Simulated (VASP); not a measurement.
# InSb3 in VASP: notebook

InSb3 is run at these levels: PBE; tasks: single point.

All numbers are computed with VASP 6.6.1; they aren't measurements. Logs are shortened: lines on timing, memory, paths and dates and some standing lists are left out, and cuts for length are marked.

### 1 The cell of the first run

The typed cell holds 4 atoms: a = 5.462 Å, b = 5.475 Å, c = 5.500 Å, α = 60.34°, β = 60.27°, γ = 60.32°.

### 2 Single point, PBE (atoms moved at random and the cell strained at random)

Input file INCAR:

```
ALGO     = Normal         # electronic algorithm
EDIFF    = 1E-6           # SCF threshold, eV
ENCUT    = 520            # plane-wave cutoff, eV
GGA      = PE             # functional
ISIF     = 2              # what is computed and relaxed
ISMEAR   = 0              # smearing method
LASPH    = True           # aspherical terms in the spheres
LCHARG   = True           # write CHGCAR
LELF     = True           # ELF
LREAL    = False          # projectors in reciprocal space
LVHAR    = True         
LWAVE    = False          # write WAVECAR
NBANDS   = 22             # bands
NELM     = 80             # most SCF steps
PREC     = Accurate       # precision mode
SIGMA    = 0.1            # smearing width, eV
```

Input file KPOINTS:

```
k-points
0
Gamma
  8 8 8
```

Input file POSCAR:

```
InSb3
1.0
   -0.0085756943      3.8678658026      3.8562544643
    3.8771245168     -0.0173031708      3.8649819408
    3.8890394195      3.8885081818     -0.0292180735
In Sb
1 3
Direct
    0.0002253229     -0.0047080619      0.0056515191
    0.2455093549      0.2597560847      0.2484451405
    0.7547410039      0.7468718335      0.7461655583
    0.4995256361      0.4980788261      0.4997364645
```

Potentials or basis: VASP PAW PBE potentials, release 64 (In_d, Sb).

Command:

```bash
$ cat potpaw_PBE.64/In_d/POTCAR potpaw_PBE.64/Sb/POTCAR > POTCAR
$ mpirun -np 1 vasp_std > vasp.out
```

OUTCAR:

```text
EDIFF = 1E-6
   ENCUT = 520
   GGA = PE
   ISIF = 2
   ISMEAR = 0
   LASPH = True
   LREAL = False
   NELM = 80
   PREC = Accurate

 ion  position               nearest neighbor table
   1  0.000  0.995  0.006-   2 3.30   3 3.34   2 3.36   3 3.36   3 3.37   3 3.38   2 3.38   2 3.41
                             4 3.86   4 3.87   4 3.88   4 3.88   4 3.90
   2  0.246  0.260  0.248-   1 3.30   4 3.32   4 3.34   1 3.36   4 3.38   1 3.38   1 3.41   4 3.42

   3  0.755  0.747  0.746-   4 3.33   1 3.34   4 3.35   1 3.36   4 3.37   1 3.37   1 3.38   4 3.40

   4  0.500  0.498  0.500-   2 3.32   3 3.33   2 3.34   3 3.35   3 3.37   2 3.38   3 3.40   2 3.42
                             1 3.86   1 3.87   1 3.88   1 3.88   1 3.90

  LATTYP: Found a triclinic cell.
 ALAT       =     9.5154461542
 B/A-ratio  =     0.5774654337
 C/A-ratio  =     0.5779691449
 COS(alpha) =     0.0001282264
 COS(beta)  =     0.2934304488
 COS(gamma) =     0.8649399566

  Lattice vectors:

 A1 = (  -7.7833153249,   3.8645265942,   3.8767450613)
 A2 = (  -3.8857002111,   3.8851689734,  -0.0087274765)
 A3 = (  -3.8890394195,  -3.8885081818,   0.0292180735)

Analysis of symmetry for initial positions (statically):
=====================================================================
 Subroutine PRICEL returns:
 Original cell was already a primitive cell.

 Routine SETGRP: Setting up the symmetry group for a
 triclinic supercell.

 Subroutine GETGRP returns: Found  1 space group operations
 (whereof  1 operations were pure point group operations)
 out of a pool of  2 trial point group operations.

The static configuration has the point symmetry C_1 .

Analysis of symmetry for dynamics (positions and initial velocities):
=====================================================================
 Subroutine PRICEL returns:
 Original cell was already a primitive cell.

 Routine SETGRP: Setting up the symmetry group for a
 triclinic supercell.

 Subroutine GETGRP returns: Found  1 space group operations
 (whereof  1 operations were pure point group operations)
 out of a pool of  2 trial point group operations.

The dynamic configuration has the point symmetry C_1 .

 Subroutine INISYM returns: Found  1 space group operations
 (whereof  1 operations are pure point group operations),
 and found     1 'primitive' translations

----------------------------------------------------------------------------------------

                                     Primitive cell

  volume of cell :     117.1025

  direct lattice vectors                    reciprocal lattice vectors
    -0.008575694  3.867865803  3.856254464    -0.128336392  0.129325618  0.129318564
     3.877124517 -0.017303171  3.864981941     0.129015970 -0.128066258  0.128738782
     3.889039419  3.888508182 -0.029218074     0.128229208  0.127959075 -0.128059204

  length of vectors
     5.461790723  5.474530055  5.499634277     0.223424788  0.222754935  0.221845474

  position of ions in fractional coordinates (direct lattice)
     0.000225323  0.995291938  0.005651519
     0.245509355  0.259756085  0.248445141
     0.754741004  0.746871834  0.746165558
     0.499525636  0.498078826  0.499736465

  ion indices of the primitive-cell ions
   primitive index   ion index
                 1           1
                 2           2
                 3           3
                 4           4

----------------------------------------------------------------------------------------

 KPOINTS: k-points

Automatic generation of k-mesh.
 Grid dimensions read from file:
 generate k-points for:    8    8    8

 Generating k-lattice:

  Cartesian coordinates                     Fractional coordinates (reciprocal lattice)
    -0.016042049  0.016165702  0.016164820     0.125000000  0.000000000  0.000000000
     0.016126996 -0.016008282  0.016092348     0.000000000  0.125000000  0.000000000
     0.016028651  0.015994884 -0.016007400     0.000000000 -0.000000000  0.125000000

  Length of vectors
     0.027928099  0.027844367  0.027730684

  Shift w.r.t. Gamma in fractional coordinates (k-lattice)
     0.000000000  0.000000000  0.000000000

 Subroutine IBZKPT returns following result:
 ===========================================

 Found    260 irreducible k-points:

 Following reciprocal coordinates:
            Coordinates               Weight
  0.000000  0.000000  0.000000      1.000000
  0.125000  0.000000  0.000000      2.000000
  0.250000  0.000000  0.000000      2.000000
  0.375000 -0.000000 -0.000000      2.000000
  0.500000  0.000000  0.000000      1.000000
  0.000000  0.125000 -0.000000      2.000000
[... 16 lines left out ...]
  0.125000  0.375000 -0.000000      2.000000
  0.250000  0.375000 -0.000000      2.000000
 [... further k-points ...]
   k-points           NKPTS =    260   k-points in BZ     NKDIM =    260   number of bands    NBANDS=     22
   number of dos      NEDOS =    301   number of ions     NIONS =      4
   total plane-waves  NPLWV =  74088
   dimension x,y,z NGX =    42 NGY =   42 NGZ =   42
   dimension x,y,z NGXF=    84 NGYF=   84 NGZF=   84
   ions per type =               1   3
   NGX,Y,Z   is equivalent  to a cutoff of  12.78, 12.75, 12.70 a.u.
   NGXF,Y,Z  is equivalent  to a cutoff of  25.57, 25.51, 25.39 a.u.
 SYSTEM =  unknown system
   PREC   = accura    normal or accurate (medium, high low for compatibility)
   ISTART =      0    job   : 0-new  1-cont  2-samecut
   ICHARG =      2    charge: 1-file 2-atom 10-const
   ISPIN  =      1    spin polarized calculation?
   LNONCOLLINEAR =      F non collinear calculations
   LSORBIT =      F    spin-orbit coupling
   LASPH  =      T    aspherical Exc in radial PAW
   ENCUT  =  520.0 eV  38.22 Ry    6.18 a.u.  10.16 10.18 10.23*2*pi/ulx,y,z
   NELM   =     80;   NELMIN=  2; NELMDL= -5     # of ELM steps
   EDIFF  = 0.1E-05   stopping-criterion for ELM
   LREAL  =      F    real-space projection
   EDIFFG = 0.1E-04   stopping-criterion for IOM
   NSW    =      0    number of steps for IOM
   IBRION =     -1    ionic relax: 0-MD 1-quasi-New 2-CG
   NFREE  =      0    steps in history (QN), initial steepest desc. (CG)
   ISIF   =      2    stress and relaxation
   ISYM   =      2    0-nonsym 1-usesym 2-fastsym
   POTIM  = 0.5000    time-step for ionic-motion
   TEBEG  =    0.0;   TEEND  =   0.0 temperature during run
   PSTRESS=    0.0 pullay stress
   NELECT =      28.0000    total number of electrons
   NUPDOWN=      -1.0000    fix difference up-down
   EMIN   =  10.00;   EMAX   =-10.00  energy-range for DOS
   EFERMI =   0.00;   METHOD = LEGACY
   ISMEAR =     0;   SIGMA  =   0.10  broadening in eV -4-tet -1-fermi 0-gaus
   EFERMI_NEDOS =   21; number of points for ismear=-14 and -15
   IALGO  =     38    algorithm
   IMIX   =      4    mixing-type and parameters
     AMIX     =   0.40;   BMIX     =  1.00
     AMIX_MAG =   1.60;   BMIX_MAG =  1.00
  volume/ion in A,a.u.               =      29.28       197.56
  Fermi-wavevector in a.u.,A,eV,Ry     =   1.016106  1.920161 14.047614  1.032470
  Thomas-Fermi vector in A             =   2.149430
   LORBIT       =      0    0 simple, 1 ext, 2 COOP (PROOUT), +10 PAW based schemes
   GGA     = PE    functional components
   LHFCALC =     F    Hartree Fock is set to
   AEXX    =    0.0000 exact exchange contribution
   IVDW    =     0    specifies the selected vdW correction
   LEPSILON=     F    determine dielectric tensor
   LRPA    =     F    only Hartree local field effects (RPA)
 non-spin polarized calculation
 Gauss-broadening in eV      SIGMA  =   0.10
  energy-cutoff  :      520.00
  volume of cell :      117.10
 maximum number of plane-waves:      3174
 NGX is ok and might be reduce to    42

 number of electron      28.0000001 magnetization

 Free energy of the ion-electron system (eV)
  ---------------------------------------------------
  ext. energy  EPLUGINS =         0.00000000
  ---------------------------------------------------
  free energy    TOTEN  =       -14.21203492 eV

  energy without entropy =      -14.19767648  energy(sigma->0) =      -14.20485570

 E-fermi :   7.1532     XC(G=0):  -9.8330

 val. band max:        7.1526714463   @ k =  -0.0000   0.1250   0.5000
 cond. band min:       7.1535797506   @ k =   0.5000   0.0000   0.1250
 fundamental gap:      0.0009083043
 Fermi energy:         7.1531858241

 k-point     1 :       0.0000    0.0000    0.0000
  band No.  band energies     occupation
      1      -7.3181      2.00000
      2      -7.3174      2.00000
      3      -7.3155      2.00000
      4      -7.2935      2.00000
      5      -7.2925      2.00000
      6      -4.6227      2.00000
[... 14 lines left out ...]
     21      13.2409      0.00000
     22      13.3257      0.00000

 k-point     2 :       0.1250    0.0000    0.0000
  band No.  band energies     occupation
      1      -7.3194      2.00000
      2      -7.3170      2.00000
      3      -7.3149      2.00000
      4      -7.2937      2.00000
      5      -7.2928      2.00000
      6      -4.5146      2.00000
[... 14 lines left out ...]
     21      12.3785      0.00000
     22      13.0509      0.00000

 k-point     3 :       0.2500    0.0000    0.0000
  band No.  band energies     occupation
      1      -7.3230      2.00000
      2      -7.3155      2.00000
      3      -7.3134      2.00000
      4      -7.2940      2.00000
      5      -7.2932      2.00000
      6      -4.1947      2.00000
[... 14 lines left out ...]
     21      12.0312      0.00000
     22      12.5281      0.00000
[... 476 lines left out ...]
 k-point    23 :       0.1250    0.3750   -0.0000
  band No.  band energies     occupation
      1      -7.3241      2.00000
      2      -7.3153      2.00000
      3      -7.3131      2.00000
      4      -7.2954      2.00000
      5      -7.2921      2.00000
      6      -3.8135      2.00000
[... 14 lines left out ...]
     21      12.1792      0.00000
     22      12.6536      0.00000

 k-point    24 :       0.2500    0.3750   -0.0000
  band No.  band energies     occupation
      1      -7.3275      2.00000
      2      -7.3128      2.00000
      3      -7.3115      2.00000
      4      -7.2980      2.00000
      5      -7.2913      2.00000
      6      -3.6937      2.00000
[... 14 lines left out ...]
     21      11.6933      0.00000
     22      11.9336      0.00000

 [... further k-points ...]
[... 5 lines left out ...]
  --------------------------------------------------------------------------------------
  -------------------------------------------------------------------------------------
  Total       -2.4277242     -2.4732439     -2.4421396     -0.0202464      0.0370885      0.0933545
  in kB      -33.2157361    -33.8385290    -33.4129655     -0.2770075      0.5074395      1.2772619
  external PRESSURE =     -33.4890769 kB  Pullay stress =       0.0000000 kB

 VOLUME and BASIS-vectors are now :
 -----------------------------------------------------------------------------
  energy-cutoff  :      520.00
  volume of cell :      117.10
      direct lattice vectors                 reciprocal lattice vectors
    -0.008575694  3.867865803  3.856254464    -0.128336392  0.129325618  0.129318564
     3.877124517 -0.017303171  3.864981941     0.129015970 -0.128066258  0.128738782
     3.889039419  3.888508182 -0.029218074     0.128229208  0.127959075 -0.128059204

 POSITION                                       TOTAL-FORCE (eV/Angst)
 -----------------------------------------------------------------------------------
      3.88085      0.00563      3.84749        -0.006942     -0.045899      0.027064
      1.97121      1.91118      1.94344        -0.037315      0.033886     -0.022148
      5.79111      5.80778      5.77532         0.033737     -0.016516      0.005440
      3.87032      3.86671      3.83676         0.010520      0.028529     -0.010356
 -----------------------------------------------------------------------------------
    total drift:                               -0.000070     -0.000205      0.000072

  FREE ENERGIE OF THE ION-ELECTRON SYSTEM (eV)
  ---------------------------------------------------
  free  energy   TOTEN  =       -14.2120349180 eV

  energy  without entropy=      -14.1976764786  energy(sigma->0) =      -14.20485570
```

Wall time 12 min (1 thread of Intel Xeon 8259CL, shared host); peak memory 0.69 GiB.

Results:

```yaml
Free_energy: -14.2120 eV
Pressure: -3.3 GPa
Largest_force: 0.055 eV/Å
Band_gap_on_the_k_mesh: zero (bands 14 and 15 overlap by 3.12 eV)
```

Forces on the atoms (eV/Å):
```
In  -0.007 -0.046  0.027
Sb  -0.037  0.034 -0.022
Sb   0.034 -0.017  0.005
Sb   0.011  0.029 -0.010
```

Stress tensor (GPa, compression positive):
```
-3.32 -0.03  0.13
-0.03 -3.38  0.05
 0.13  0.05 -3.34
```

Levels at points of the mesh, in eV from the Fermi level:
```
           k point  band 11  band 12  band 13  band 14  band 15  band 16  band 17  band 18
(0.00, 0.00, 0.00)    -2.31    -2.29    -2.25    -2.18    -2.06    -0.69    -0.55    -0.47
(0.50, 0.00, 0.00)    -3.10    -2.41    -2.29    -0.35    -0.29     1.70     1.85     3.01
(0.00, 0.50, 0.00)    -3.11    -2.44    -2.36    -0.39    -0.17     1.81     1.92     2.96
(0.50, 0.50, 0.00)    -4.68     0.13     0.78     0.79     0.96     1.49     1.71     1.76
(0.00, 0.00, 0.50)    -3.07    -2.45    -2.28    -0.36    -0.21     1.74     1.85     2.94
(0.50, 0.00, 0.50)    -4.66     0.14     0.78     0.83     0.97     1.46     1.72     1.75
(0.00, 0.50, 0.50)    -4.68     0.15     0.76     0.84     0.98     1.52     1.68     1.72
(0.50, 0.50, 0.50)    -3.10    -2.45    -2.29    -0.36    -0.28     1.74     1.86     3.00
```

Caveat: the cell differs from its parent crystal (atoms moved at random and the cell strained at random); the cell stands under tension; spin-orbit coupling is left out, which moves the levels of the heavy elements.

### 3 Single point, PBE (strained and its atoms moved)

Input file INCAR:

```
SYSTEM = InSb3
  PREC = Accurate
  ENCUT = 520
  EDIFF = 1E-6
  ISMEAR = 0
  SIGMA = 0.1
  LREAL = .FALSE.
  LASPH = .TRUE.
  NELM = 60
  ALGO = Normal
  ISIF = 2
  LWAVE = .FALSE.
  LCHARG = .FALSE.
  GGA = PE
  ISYM = 0
  NBANDS = 22
```

Input file KPOINTS:

```
regular mesh
0
G
  9 8 9
  0 0 0
```

Input file POSCAR:

```
InSb3
1.0
    0.0000000000      3.7951241833      3.7951241833
    3.8710152832     -0.0758911000      3.8710152832
    3.7951241833      3.7951241833      0.0000000000
In Sb
1 3
Direct
    0.0000000000      0.0000000000      0.0000000000
    0.2564552754      0.2306341739      0.2564552754
    0.7435447246      0.7693658261      0.7435447246
    0.5000000000      0.5000000000      0.5000000000
```

Potentials or basis: VASP PAW PBE potentials, release 64 (In_d, Sb).

Command:

```bash
$ cat potpaw_PBE.64/In_d/POTCAR potpaw_PBE.64/Sb/POTCAR > POTCAR
$ mpirun -np 1 vasp_std > vasp.out
```

Run time: 13 min. Hardware: 1 thread of Intel Xeon 8259CL, shared host; peak memory 0.79 GiB.

It converged, with:

```
Free energy            : -14.2418 eV
Pressure               : -1.3 GPa
Largest force          : 0.163 eV/Å
Band gap on the k mesh : zero (bands 14 and 15 overlap by 3.08 eV)
```

Forces on the atoms (eV/Å):
```
In   0.000  0.000  0.000
Sb   0.087 -0.107  0.087
Sb  -0.087  0.107 -0.087
Sb   0.000  0.000  0.000
```

Stress tensor (GPa, compression positive):
```
-1.39  0.26 -0.54
 0.26 -1.18  0.26
-0.54  0.26 -1.39
```

Levels at points of the mesh, in eV from the Fermi level:
```
           k point  band 11  band 12  band 13  band 14  band 15  band 16  band 17  band 18
(0.00, 0.00, 0.00)    -2.32    -2.32    -2.32    -2.12    -2.12    -0.81    -0.81    -0.17
(0.00, 0.50, 0.00)    -3.25    -2.32    -2.32    -0.24    -0.14     1.65     1.65     3.04
```

Caveat: the cell differs from its parent crystal (strained and its atoms moved); spin-orbit coupling is left out, which moves the levels of the heavy elements.
